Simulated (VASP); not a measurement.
# TmZr2 (P-3m1) in VASP: single point with PBE

Aim: the single point of TmZr2 with PBE.

Everything below comes from runs of VASP 6.6.1. Logs are shortened: lines on timing, memory, paths and dates and some standing lists are left out, and cuts for length are marked.

**1. The cell of the first run**

The structure is trigonal, space group P-3m1 (No. 164). The conventional cell has a = 3.889 Å, b = 3.889 Å, c = 6.350 Å, α = 90.00°, β = 90.00°, γ = 120.00°. Within 3.6 Å of Tm (site symmetry -3m) lie 6 Zr at 2.75 Å. Zr (site symmetry 3m) has 3 Tm at 2.75 Å within 3.6 Å.

**2. Single point, PBE**

Contents of INCAR:

```
SYSTEM = TmZr2
ALGO     = Normal         ! electronic algorithm
EDIFF    = 1E-6           ! SCF threshold, eV
ENCUT    = 600            ! plane-wave cutoff, eV
GGA      = PE             ! functional
GGA_COMPAT= .FALSE.      
ISIF     = 2              ! what is computed and relaxed
ISMEAR   = -1             ! smearing method
LASPH    = .TRUE.         ! aspherical terms in the spheres
LCHARG   = .FALSE.        ! write CHGCAR
LMAXMIX  = 6              ! l up to which the mixer works
LREAL    = .FALSE.        ! projectors in reciprocal space
LWAVE    = .FALSE.        ! write WAVECAR
NBANDS   = 30             ! bands
NELM     = 200            ! most SCF steps
PREC     = Accurate       ! precision mode
SIGMA    = 0.1            ! smearing width, eV
```

Contents of KPOINTS:

```
k-points
0
G
  6 6 3
  0 0 0
```

Contents of POSCAR:

```
TmZr2
1.0
    3.8887160000      0.0000000000      0.0000000000
   -1.9443580000      3.3677270000      0.0000000000
    0.0000000000      0.0000000000      6.3502470000
Tm Zr
1 2
Direct
    0.0000000000      0.0000000000      0.0000000000
    0.3333330000      0.6666670000      0.2500000000
    0.6666670000      0.3333330000      0.7500000000
```

Potentials or basis: VASP PAW PBE potentials, release 64 (Tm, Zr_sv).

Run with:

```bash
> cat potpaw_PBE.64/Tm/POTCAR potpaw_PBE.64/Zr_sv/POTCAR > POTCAR
> mpirun -np 1 vasp_std > vasp.out
```

OUTCAR:

```text
SYSTEM = TmZr2
   EDIFF = 1E-6
   ENCUT = 600
   GGA = PE
   ISIF = 2
   ISMEAR = -1
   LASPH = .TRUE.
   LREAL = .FALSE.
   NELM = 200
   PREC = Accurate

 ion  position               nearest neighbor table
   1  0.000  0.000  0.000-   2 2.75   3 2.75   3 2.75   2 2.75   3 2.75   2 2.75
   2  0.333  0.667  0.250-   1 2.75   1 2.75   1 2.75   3 3.89   3 3.89   3 3.89   3 3.89   3 3.89
                             3 3.89
   3  0.667  0.333  0.750-   1 2.75   1 2.75   1 2.75   2 3.89   2 3.89   2 3.89   2 3.89   2 3.89
                             2 3.89

  LATTYP: Found a hexagonal cell.
 ALAT       =     3.8887160000
 C/A-ratio  =     1.6329932554

  Lattice vectors:

 A1 = (   3.8887160000,   0.0000000000,   0.0000000000)
 A2 = (  -1.9443580000,   3.3677270000,   0.0000000000)
 A3 = (   0.0000000000,   0.0000000000,   6.3502470000)

Analysis of symmetry for initial positions (statically):
=====================================================================
 Subroutine PRICEL returns:
 Original cell was already a primitive cell.

 Routine SETGRP: Setting up the symmetry group for a
 hexagonal supercell.

 Subroutine GETGRP returns: Found 12 space group operations
 (whereof 12 operations were pure point group operations)
 out of a pool of 24 trial point group operations.

The static configuration has the point symmetry D_3d.

Analysis of symmetry for dynamics (positions and initial velocities):
=====================================================================
 Subroutine PRICEL returns:
 Original cell was already a primitive cell.

 Routine SETGRP: Setting up the symmetry group for a
 hexagonal supercell.

 Subroutine GETGRP returns: Found 12 space group operations
 (whereof 12 operations were pure point group operations)
 out of a pool of 24 trial point group operations.

The dynamic configuration has the point symmetry D_3d.

 Subroutine INISYM returns: Found 12 space group operations
 (whereof 12 operations are pure point group operations),
 and found     1 'primitive' translations

----------------------------------------------------------------------------------------

                                     Primitive cell

  volume of cell :      83.1637

  direct lattice vectors                    reciprocal lattice vectors
     3.888716000  0.000000000  0.000000000     0.257154289  0.148468091  0.000000000
    -1.944358000  3.367727000  0.000000000     0.000000000  0.296936183  0.000000000
     0.000000000  0.000000000  6.350247000     0.000000000  0.000000000  0.157474190

  length of vectors
     3.888716000  3.888716135  6.350247000     0.296936193  0.296936183  0.157474190

  position of ions in fractional coordinates (direct lattice)
     0.000000000  0.000000000  0.000000000
     0.333333000  0.666667000  0.250000000
     0.666667000  0.333333000  0.750000000

  ion indices of the primitive-cell ions
   primitive index   ion index
                 1           1
                 2           2
                 3           3

----------------------------------------------------------------------------------------

 KPOINTS: k-points

Automatic generation of k-mesh.
 Grid dimensions read from file:
 generate k-points for:    6    6    3

 Generating k-lattice:

  Cartesian coordinates                     Fractional coordinates (reciprocal lattice)
     0.042859048  0.024744682  0.000000000     0.166666667 -0.000000000  0.000000000
     0.000000000  0.049489364  0.000000000     0.000000000  0.166666667  0.000000000
     0.000000000  0.000000000  0.052491397     0.000000000  0.000000000  0.333333333

  Length of vectors
     0.049489366  0.049489364  0.052491397

  Shift w.r.t. Gamma in fractional coordinates (k-lattice)
     0.000000000  0.000000000  0.000000000

 Subroutine IBZKPT returns following result:
 ===========================================

 Found     17 irreducible k-points:

 Following reciprocal coordinates:
            Coordinates               Weight
  0.000000  0.000000  0.000000      1.000000
  0.166667  0.000000  0.000000      6.000000
  0.333333  0.000000  0.000000      6.000000
  0.500000  0.000000  0.000000      3.000000
  0.166667  0.166667  0.000000      6.000000
  0.333333  0.166667  0.000000     12.000000
[... 9 lines left out ...]
 -0.166667  0.500000  0.333333     12.000000
  0.333333  0.333333  0.333333      4.000000
   k-points           NKPTS =     17   k-points in BZ     NKDIM =     17   number of bands    NBANDS=     30
   number of dos      NEDOS =    301   number of ions     NIONS =      3
   total plane-waves  NPLWV =  55296
   dimension x,y,z NGX =    32 NGY =   32 NGZ =   54
   dimension x,y,z NGXF=    64 NGYF=   64 NGZF=  108
   ions per type =               1   2
   NGX,Y,Z   is equivalent  to a cutoff of  13.68, 13.68, 14.14 a.u.
   NGXF,Y,Z  is equivalent  to a cutoff of  27.36, 27.36, 28.27 a.u.
 SYSTEM =  TmZr2
   PREC   = accura    normal or accurate (medium, high low for compatibility)
   ISTART =      0    job   : 0-new  1-cont  2-samecut
   ICHARG =      2    charge: 1-file 2-atom 10-const
   ISPIN  =      1    spin polarized calculation?
   LNONCOLLINEAR =      F non collinear calculations
   LSORBIT =      F    spin-orbit coupling
   LASPH  =      T    aspherical Exc in radial PAW
   ENCUT  =  600.0 eV  44.10 Ry    6.64 a.u.   7.77  7.77 12.68*2*pi/ulx,y,z
   NELM   =    200;   NELMIN=  2; NELMDL= -5     # of ELM steps
   EDIFF  = 0.1E-05   stopping-criterion for ELM
   LREAL  =      F    real-space projection
   EDIFFG = 0.1E-04   stopping-criterion for IOM
   NSW    =      0    number of steps for IOM
   IBRION =     -1    ionic relax: 0-MD 1-quasi-New 2-CG
   NFREE  =      0    steps in history (QN), initial steepest desc. (CG)
   ISIF   =      2    stress and relaxation
   ISYM   =      2    0-nonsym 1-usesym 2-fastsym
   POTIM  = 0.5000    time-step for ionic-motion
   TEBEG  =    0.0;   TEEND  =   0.0 temperature during run
   PSTRESS=    0.0 pullay stress
   NELECT =      47.0000    total number of electrons
   NUPDOWN=      -1.0000    fix difference up-down
   EMIN   =  10.00;   EMAX   =-10.00  energy-range for DOS
   EFERMI =   0.00;   METHOD = LEGACY
   ISMEAR =    -1;   SIGMA  =   0.10  broadening in eV -4-tet -1-fermi 0-gaus
   EFERMI_NEDOS =   21; number of points for ismear=-14 and -15
   IALGO  =     38    algorithm
   IMIX   =      4    mixing-type and parameters
     AMIX     =   0.40;   BMIX     =  1.00
     AMIX_MAG =   1.60;   BMIX_MAG =  1.00
  volume/ion in A,a.u.               =      27.72       187.07
  Fermi-wavevector in a.u.,A,eV,Ry     =   1.353514  2.557771 24.925889  1.832001
  Thomas-Fermi vector in A             =   2.480763
   LORBIT       =      0    0 simple, 1 ext, 2 COOP (PROOUT), +10 PAW based schemes
   GGA     = PE    functional components
   LHFCALC =     F    Hartree Fock is set to
   AEXX    =    0.0000 exact exchange contribution
   IVDW    =     0    specifies the selected vdW correction
   LEPSILON=     F    determine dielectric tensor
   LRPA    =     F    only Hartree local field effects (RPA)
 non-spin polarized calculation
  energy-cutoff  :      600.00
  volume of cell :       83.16
 maximum number of plane-waves:      2802
 NGX is ok and might be reduce to    32

 number of electron      47.0000004 magnetization

 Free energy of the ion-electron system (eV)
  ---------------------------------------------------
  ext. energy  EPLUGINS =         0.00000000
  ---------------------------------------------------
  free energy    TOTEN  =       -16.89726383 eV

  energy without entropy =      -16.57535570  energy(sigma->0) =      -16.73630977

 E-fermi :   5.2088     XC(G=0): -10.2521

 val. band max:        5.2058505516   @ k =   0.1667   0.1667   0.0000
 cond. band min:       5.2266305741   @ k =   0.0000   0.3333   0.3333
 fundamental gap:      0.0207800224
 Fermi energy:         5.2087945017

 k-point     1 :       0.0000    0.0000    0.0000
  band No.  band energies     occupation
      1     -44.3653      2.00000
      2     -43.9006      2.00000
      3     -43.7581      2.00000
      4     -22.0336      2.00000
      5     -21.9622      2.00000
      6     -21.9480      2.00000
[... 22 lines left out ...]
     29       6.3090      0.00003
     30       7.9228      0.00000

 k-point     2 :       0.1667    0.0000    0.0000
  band No.  band energies     occupation
      1     -44.3381      2.00000
      2     -43.8991      2.00000
      3     -43.7828      2.00000
      4     -22.0678      2.00000
      5     -21.9975      2.00000
      6     -21.9782      2.00000
[... 22 lines left out ...]
     29       6.6356      0.00000
     30       7.7018      0.00000

 k-point     3 :       0.3333    0.0000    0.0000
  band No.  band energies     occupation
      1     -44.2743      2.00000
      2     -43.8972      2.00000
      3     -43.8405      2.00000
      4     -22.1218      2.00000
      5     -22.0624      2.00000
      6     -22.0217      2.00000
[... 22 lines left out ...]
     29       7.2731      0.00000
     30       7.2936      0.00000

 k-point     4 :       0.5000    0.0000    0.0000
  band No.  band energies     occupation
      1     -44.2345      2.00000
      2     -43.9006      2.00000
      3     -43.8728      2.00000
      4     -22.1493      2.00000
      5     -22.0819      2.00000
      6     -22.0412      2.00000
[... 22 lines left out ...]
     29       7.9194      0.00000
     30       7.9562      0.00000

 k-point     5 :       0.1667    0.1667    0.0000
  band No.  band energies     occupation
      1     -44.2918      2.00000
      2     -43.8971      2.00000
      3     -43.8250      2.00000
      4     -22.0952      2.00000
      5     -22.0698      2.00000
      6     -21.9928      2.00000
[... 22 lines left out ...]
     29       6.8716      0.00000
     30       7.2573      0.00000
[... 295 lines left out ...]
     29       6.9937      0.00000
     30       7.4934      0.00000

 k-point    15 :       0.3333    0.1667    0.3333
  band No.  band energies     occupation
      1     -44.2346      2.00000
      2     -43.8984      2.00000
      3     -43.8749      2.00000
      4     -22.1523      2.00000
      5     -22.0747      2.00000
      6     -22.0614      2.00000
[... 22 lines left out ...]
     29       7.3908      0.00000
     30       7.7779      0.00000

 k-point    16 :      -0.1667    0.5000    0.3333
  band No.  band energies     occupation
      1     -44.2347      2.00000
      2     -43.8972      2.00000
      3     -43.8761      2.00000
      4     -22.1363      2.00000
      5     -22.0966      2.00000
      6     -22.0447      2.00000
[... 22 lines left out ...]
     29       7.4912      0.00000
     30       7.8873      0.00000

 k-point    17 :       0.3333    0.3333    0.3333
  band No.  band energies     occupation
      1     -44.2116      2.00000
      2     -43.8971      2.00000
      3     -43.8971      2.00000
      4     -22.1229      2.00000
      5     -22.1229      2.00000
      6     -22.0947      2.00000
[... 22 lines left out ...]
     29       7.2168      0.00000
     30       7.6348      0.00000

------------------------ aborting loop because EDIFF is reached ----------------------------------------

  FORCE on cell =-STRESS in cart. coord.  units (eV):
  Direction    XX          YY          ZZ          XY          YZ          ZX
  --------------------------------------------------------------------------------------
  -------------------------------------------------------------------------------------
  Total       -0.9315330     -0.9315331      0.1330330      0.0000000     -0.0000000      0.0000000
  in kB      -17.9463068    -17.9463085      2.5629261      0.0000000     -0.0000000      0.0000000
  external PRESSURE =     -11.1098964 kB  Pullay stress =       0.0000000 kB

 VOLUME and BASIS-vectors are now :
 -----------------------------------------------------------------------------
  energy-cutoff  :      600.00
  volume of cell :       83.16
      direct lattice vectors                 reciprocal lattice vectors
     3.888716000  0.000000000  0.000000000     0.257154289  0.148468091  0.000000000
    -1.944358000  3.367727000  0.000000000     0.000000000  0.296936183  0.000000000
     0.000000000  0.000000000  6.350247000     0.000000000  0.000000000  0.157474190

 POSITION                                       TOTAL-FORCE (eV/Angst)
 -----------------------------------------------------------------------------------
      0.00000      0.00000      0.00000         0.000000      0.000000      0.000000
     -0.00000      2.24515      1.58756         0.000000      0.000000      2.159504
      1.94436      1.12257      4.76269        -0.000000      0.000000     -2.159504
 -----------------------------------------------------------------------------------
    total drift:                                0.000000      0.000000      0.000000

  FREE ENERGIE OF THE ION-ELECTRON SYSTEM (eV)
  ---------------------------------------------------
  free  energy   TOTEN  =       -16.8972638341 eV

  energy  without entropy=      -16.5753556960  energy(sigma->0) =      -16.73630977
```

Run time: 8.4 min. Hardware: 1 thread of Intel Xeon 8481C, shared host; peak memory 0.27 GiB.

Results:

```yaml
Free_energy: -16.8973 eV
Pressure: -1.1 GPa
Largest_force: 2.160 eV/Å
Band_gap_on_the_k_mesh: zero (an odd number of electrons rules out a gap without spin polarisation)
```

Forces in eV/Å, atoms in the order of the input:
```
Tm   0.000  0.000  0.000
Zr   0.000  0.000  2.160
Zr   0.000  0.000 -2.160
```

Caveat: spin-orbit coupling is left out, which moves the levels of the heavy elements; semilocal functionals describe open f shells poorly, which spoils levels, moments and volumes; forces of over 1 eV/Å act on the atoms, so gaps and moduli don't describe the material at rest.

The gap in the log of VASP goes by the Fermi energy; the results here count the filled bands.